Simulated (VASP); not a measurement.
# N in VASP: a series of runs

The runs below take N through single point, with RPBE, LDA, r2SCAN, PBEsol.

Everything below comes from runs of VASP 6.6.1. Logs are shortened: lines on timing, memory, paths and dates and some standing lists are left out, and cuts for length are marked.

### Step 1. The cell of the first run

The cell holds a molecule in a box, 1 atom: a = 10.500 Å, b = 11.000 Å, c = 11.500 Å, α = 90.00°, β = 90.00°, γ = 90.00°.

### Step 2. Single point, RPBE, collinear spin, ferromagnetic start

INCAR reads:

```
ALGO = Normal
EDIFF = 1E-6
ENCUT = 520
GGA = RP
GGA_COMPAT = False
ISIF = 2
ISMEAR = 0
ISPIN = 2
LASPH = True
LCHARG = True
LELF = True
LORBIT = 11
LREAL = False
LVHAR = True
LWAVE = False
MAGMOM = 3.1
NBANDS = 12
NELM = 200
NELMDL = -8
PREC = Accurate
SIGMA = 0.005
```

KPOINTS reads:

```
k-points
0
Gamma
  1 1 1
```

POSCAR reads:

```
N
1.0
   10.5000000000      0.0000000000      0.0000000000
    0.0000000000     11.0000000000      0.0000000000
    0.0000000000      0.0000000000     11.5000000000
N
1
Direct
    0.5000000000      0.5045454500      0.5000000000
```

Potentials or basis: VASP PAW PBE potentials, release 64 (N).

Launch:

```bash
> cat potpaw_PBE.64/N/POTCAR > POTCAR
> mpirun -np 1 vasp_gam > vasp.out
```

OUTCAR:

```text
EDIFF = 1E-6
   ENCUT = 520
   GGA = RP
   ISIF = 2
   ISMEAR = 0
   ISPIN = 2
   LASPH = True
   LORBIT = 11
   LREAL = False
   NELM = 200
   NELMDL = -8
   PREC = Accurate

 ion  position               nearest neighbor table
   1  0.500  0.505  0.500-

  LATTYP: Found a simple orthorhombic cell.
 ALAT       =    10.5000000000
 B/A-ratio  =     1.0476190476
 C/A-ratio  =     1.0952380952

  Lattice vectors:

 A1 = (  10.5000000000,   0.0000000000,   0.0000000000)
 A2 = (   0.0000000000,  11.0000000000,   0.0000000000)
 A3 = (   0.0000000000,   0.0000000000,  11.5000000000)

Analysis of symmetry for initial positions (statically):
=====================================================================
 Subroutine PRICEL returns:
 Original cell was already a primitive cell.

 Routine SETGRP: Setting up the symmetry group for a
 simple orthorhombic supercell.

 Subroutine GETGRP returns: Found  8 space group operations
 (whereof  4 operations were pure point group operations)
 out of a pool of  8 trial point group operations.

The static configuration has the point symmetry C_2v.
 The point group associated with its full space group is D_2h.

Analysis of symmetry for dynamics (positions and initial velocities):
=====================================================================
 Subroutine PRICEL returns:
 Original cell was already a primitive cell.

 Routine SETGRP: Setting up the symmetry group for a
 simple orthorhombic supercell.

 Subroutine GETGRP returns: Found  8 space group operations
 (whereof  4 operations were pure point group operations)
 out of a pool of  8 trial point group operations.

The dynamic configuration has the point symmetry C_2v.
 The point group associated with its full space group is D_2h.

Analysis of structural, dynamic, and magnetic symmetry:
=====================================================================
 Subroutine PRICEL returns:
 Original cell was already a primitive cell.

 Routine SETGRP: Setting up the symmetry group for a
 simple orthorhombic supercell.

 Subroutine GETGRP returns: Found  8 space group operations
 (whereof  4 operations were pure point group operations)
 out of a pool of  8 trial point group operations.

The overall configuration has the point symmetry C_2v.
 The point group associated with its full space group is D_2h.

 Subroutine INISYM returns: Found  8 space group operations
 (whereof  4 operations are pure point group operations),
 and found     1 'primitive' translations

----------------------------------------------------------------------------------------

                                     Primitive cell

  volume of cell :    1328.2500

  direct lattice vectors                    reciprocal lattice vectors
    10.500000000  0.000000000  0.000000000     0.095238095  0.000000000  0.000000000
     0.000000000 11.000000000  0.000000000     0.000000000  0.090909091  0.000000000
     0.000000000  0.000000000 11.500000000     0.000000000  0.000000000  0.086956522

  length of vectors
    10.500000000 11.000000000 11.500000000     0.095238095  0.090909091  0.086956522

  position of ions in fractional coordinates (direct lattice)
     0.500000000  0.504545450  0.500000000

  ion indices of the primitive-cell ions
   primitive index   ion index
                 1           1

----------------------------------------------------------------------------------------

 KPOINTS: k-points

Automatic generation of k-mesh.
 Grid dimensions read from file:
 generate k-points for:    1    1    1

 Generating k-lattice:

  Cartesian coordinates                     Fractional coordinates (reciprocal lattice)
     0.095238095  0.000000000  0.000000000     1.000000000  0.000000000  0.000000000
     0.000000000  0.090909091  0.000000000     0.000000000  1.000000000  0.000000000
     0.000000000  0.000000000  0.086956522     0.000000000  0.000000000  1.000000000

  Length of vectors
     0.095238095  0.090909091  0.086956522

  Shift w.r.t. Gamma in fractional coordinates (k-lattice)
     0.000000000  0.000000000  0.000000000

 Subroutine IBZKPT returns following result:
 ===========================================

 Found      1 irreducible k-points:

 Following reciprocal coordinates:
            Coordinates               Weight
  0.000000  0.000000  0.000000      1.000000
   k-points           NKPTS =      1   k-points in BZ     NKDIM =      1   number of bands    NBANDS=     12
   number of dos      NEDOS =    301   number of ions     NIONS =      1
   total plane-waves  NPLWV = 604800
   dimension x,y,z NGX =    80 NGY =   84 NGZ =   90
   dimension x,y,z NGXF=   160 NGYF=  168 NGZF=  180
   ions per type =               1
   NGX,Y,Z   is equivalent  to a cutoff of  12.67, 12.70, 13.01 a.u.
   NGXF,Y,Z  is equivalent  to a cutoff of  25.33, 25.39, 26.02 a.u.
 SYSTEM =  unknown system
   PREC   = accura    normal or accurate (medium, high low for compatibility)
   ISTART =      0    job   : 0-new  1-cont  2-samecut
   ICHARG =      2    charge: 1-file 2-atom 10-const
   ISPIN  =      2    spin polarized calculation?
   LNONCOLLINEAR =      F non collinear calculations
   LSORBIT =      F    spin-orbit coupling
   LASPH  =      T    aspherical Exc in radial PAW
   ENCUT  =  520.0 eV  38.22 Ry    6.18 a.u.  19.52 20.45 21.38*2*pi/ulx,y,z
   NELM   =    200;   NELMIN=  2; NELMDL= -8     # of ELM steps
   EDIFF  = 0.1E-05   stopping-criterion for ELM
   LREAL  =      F    real-space projection
   EDIFFG = 0.1E-04   stopping-criterion for IOM
   NSW    =      0    number of steps for IOM
   IBRION =     -1    ionic relax: 0-MD 1-quasi-New 2-CG
   NFREE  =      0    steps in history (QN), initial steepest desc. (CG)
   ISIF   =      2    stress and relaxation
   ISYM   =      2    0-nonsym 1-usesym 2-fastsym
   POTIM  = 0.5000    time-step for ionic-motion
   TEBEG  =    0.0;   TEEND  =   0.0 temperature during run
   PSTRESS=    0.0 pullay stress
   NELECT =       5.0000    total number of electrons
   NUPDOWN=      -1.0000    fix difference up-down
   EMIN   =  10.00;   EMAX   =-10.00  energy-range for DOS
   EFERMI =   0.00;   METHOD = LEGACY
   ISMEAR =     0;   SIGMA  =   0.01  broadening in eV -4-tet -1-fermi 0-gaus
   EFERMI_NEDOS =   21; number of points for ismear=-14 and -15
   IALGO  =     38    algorithm
   IMIX   =      4    mixing-type and parameters
     AMIX     =   0.40;   BMIX     =  1.00
     AMIX_MAG =   1.60;   BMIX_MAG =  1.00
  volume/ion in A,a.u.               =    1328.25      8963.47
  Fermi-wavevector in a.u.,A,eV,Ry     =   0.254666  0.481250  0.882405  0.064855
  Thomas-Fermi vector in A             =   1.076068
   LORBIT       =     11    0 simple, 1 ext, 2 COOP (PROOUT), +10 PAW based schemes
   GGA     = RP    functional components
   LHFCALC =     F    Hartree Fock is set to
   AEXX    =    0.0000 exact exchange contribution
   IVDW    =     0    specifies the selected vdW correction
   LEPSILON=     F    determine dielectric tensor
   LRPA    =     F    only Hartree local field effects (RPA)
 spin polarized calculation
 Gauss-broadening in eV      SIGMA  =   0.01
  energy-cutoff  :      520.00
  volume of cell :     1328.25
 maximum number of plane-waves:     17897
 NGX is ok and might be reduce to    80

 number of electron       5.0000000 magnetization       3.0000077

 Free energy of the ion-electron system (eV)
  ---------------------------------------------------
  ext. energy  EPLUGINS =         0.00000000
  ---------------------------------------------------
  free energy    TOTEN  =        -3.17110419 eV

  energy without entropy =       -3.17110419  energy(sigma->0) =       -3.17110419

 E-fermi :  -8.1692     XC(G=0):  -0.3420

 val. band max:       -8.1980927565   @ k =   0.0000   0.0000   0.0000
 cond. band min:      -4.0114917898   @ k =   0.0000   0.0000   0.0000
 fundamental gap:      4.1866009667
 Fermi energy:        -8.1692257566

 spin component 1

 k-point     1 :       0.0000    0.0000    0.0000
  band No.  band energies     occupation
      1     -19.8751      1.00000
      2      -8.1981      1.00000
      3      -8.1981      1.00000
      4      -8.1981      1.00000
      5      -0.4816      0.00000
      6       0.7141      0.00000
      7       0.7511      0.00000
      8       0.8328      0.00000
      9       0.9270      0.00000
     10       1.0708      0.00000
     11       1.1741      0.00000
     12       1.9756      0.00000
 Fermi energy:        -8.1692257566

 spin component 2

 k-point     1 :       0.0000    0.0000    0.0000
  band No.  band energies     occupation
      1     -15.2567      1.00000
      2      -4.0115      0.00000
      3      -4.0114      0.00000
      4      -4.0113      0.00000
      5      -0.0489      0.00000
      6       1.0800      0.00000
      7       1.1320      0.00000
      8       1.2238      0.00000
      9       1.2367      0.00000
     10       1.3468      0.00000
     11       1.3550      0.00000
     12       2.3161      0.00000

------------------------ aborting loop because EDIFF is reached ----------------------------------------

  FORCE on cell =-STRESS in cart. coord.  units (eV):
  Direction    XX          YY          ZZ          XY          YZ          ZX
  --------------------------------------------------------------------------------------
  -------------------------------------------------------------------------------------
  Total       -0.0200203     -0.0200236     -0.0204005      0.0000000      0.0000000      0.0000000
  in kB       -0.0241491     -0.0241530     -0.0246078      0.0000000      0.0000000      0.0000000
  external PRESSURE =      -0.0243033 kB  Pullay stress =       0.0000000 kB

 VOLUME and BASIS-vectors are now :
 -----------------------------------------------------------------------------
  energy-cutoff  :      520.00
  volume of cell :     1328.25
      direct lattice vectors                 reciprocal lattice vectors
    10.500000000  0.000000000  0.000000000     0.095238095  0.000000000  0.000000000
     0.000000000 11.000000000  0.000000000     0.000000000  0.090909091  0.000000000
     0.000000000  0.000000000 11.500000000     0.000000000  0.000000000  0.086956522

 POSITION                                       TOTAL-FORCE (eV/Angst)
 -----------------------------------------------------------------------------------
      5.25000      5.55000      5.75000         0.000000      0.000000      0.000000
 -----------------------------------------------------------------------------------
    total drift:                                0.000000      0.000000      0.000000

  FREE ENERGIE OF THE ION-ELECTRON SYSTEM (eV)
  ---------------------------------------------------
  free  energy   TOTEN  =        -3.1711041864 eV

  energy  without entropy=       -3.1711041864  energy(sigma->0) =       -3.17110419

 total charge

# of ion       s       p       d       tot
------------------------------------------
    1        1.370   1.908   0.000   3.278

 magnetization (x)

# of ion       s       p       d       tot
------------------------------------------
    1        0.038   1.908   0.000   1.946
```

Run time: 3.5 min. Hardware: 1 thread of Intel Xeon (Emerald Rapids), shared host; peak memory 1.3 GiB.

What came out:

| Quantity | Value |
| --- | --- |
| Free energy | -3.1711 eV |
| Gap between the frontier levels | 4.19 eV |
| Net moment | 3.00 μB per cell |
| Site moments | N +1.95 μB |
| Valence electrons inside the program's atomic spheres | N 3.28 |

Caveat: the PAW data sets were made with another functional, which shifts forces and pressure a little.

[end of part 1 of 2]
